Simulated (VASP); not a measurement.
A run of VASP 6.6.1 is set up as follows.

The input INCAR:

```
SYSTEM = ScAl3
PREC = Accurate ; ENCUT = 500
EDIFF = 1E-6 ; ISMEAR = 0
SIGMA = 0.1 ; LREAL = .FALSE.
LASPH = .TRUE. ; NELM = 120
ALGO = Normal ; ISIF = 2
LWAVE = .FALSE. ; LCHARG = .TRUE.
GGA = PS ; LELF = .TRUE.
LVHAR = .TRUE. ; NBANDS = 18
GGA_COMPAT = .FALSE.
```

KPOINTS

```
Automatic mesh
0
G
  10 10 10
  0 0 0
```

Contents of POSCAR:

```
ScAl3
1.0
    4.1112957714      0.0000000000      0.0000000000
    0.0000000000      4.1112957714      0.0000000000
    0.0000000000      0.0000000000      4.1112957714
Sc Al
1 3
Direct
    0.0000000000      0.0000000000      0.0000000000
    0.5000000000      0.0000000000      0.5000000000
    0.0000000000      0.5000000000      0.5000000000
    0.5000000000      0.5000000000      0.0000000000
```

Potentials or basis: VASP PAW PBE potentials, release 64 (Sc_sv, Al).

Run with:

```bash
$ cat potpaw_PBE.64/Sc_sv/POTCAR potpaw_PBE.64/Al/POTCAR > POTCAR
$ mpirun -np 1 vasp_std > vasp.out
```

(1) Predict the band gap on the k mesh.

(2) What does it give for the pressure?

Answers

(1) zero (bands 10 and 11 overlap by 3.71 eV).

(2) -2.5 GPa.

Caveat: the PAW data sets were made with another functional, which shifts forces and pressure a little.

Cost: the PBEsol single point behind this (4 atoms in its input) took 44 s (wall time) on one MPI rank of Intel Xeon (Emerald Rapids). The host was shared with other jobs, which can slow a run.
